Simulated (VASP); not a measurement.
A run of VASP 6.6.1 is set up as follows.

The input INCAR:

```
ALGO     = Normal         # electronic algorithm
EDIFF    = 1E-6           # SCF threshold, eV
ENCUT    = 520            # plane-wave cutoff, eV
GGA      = PE             # functional
ISIF     = 2              # what is computed and relaxed
ISMEAR   = 0              # smearing method
LASPH    = True           # aspherical terms in the spheres
LCHARG   = False          # write CHGCAR
LREAL    = False          # projectors in reciprocal space
LWAVE    = False          # write WAVECAR
NBANDS   = 22             # bands
NELM     = 80             # most SCF steps
PREC     = Accurate       # precision mode
SIGMA    = 0.01           # smearing width, eV
```

KPOINTS

```
k-points
0
Gamma
  10 10 10
```

POSCAR

```
MgSnO2
1.0
   -1.9367693955      1.9367693955      4.7015129666
    1.9367693955     -1.9367693955      4.7015129666
    1.9367693955      1.9367693955     -4.7015129666
Mg Sn O
1 1 2
Direct
    0.5778472807      0.5778472807      0.0000000000
    0.9006257484      0.9006257484      0.0000000000
    0.0105867828      0.5105867828      0.5000000000
    0.5105867828      0.0105867828      0.5000000000
```

Potentials or basis: VASP PAW PBE potentials, release 64 (Mg, Sn_d, O).

Command:

```bash
$ cat potpaw_PBE.64/Mg/POTCAR potpaw_PBE.64/Sn_d/POTCAR potpaw_PBE.64/O/POTCAR > POTCAR
$ mpirun -np 1 vasp_std > vasp.out
```

(1) What does it give for the pressure?

(2) Estimate the largest force.

## Answers

(1) 0.0 GPa.

(2) 0.072 eV/Å.

Time and hardware: the PBE single point behind this (4 atoms in its input) took 5.1 min of wall time on one MPI rank of Intel Xeon 8259CL. The host was shared with other jobs, which can slow a run.
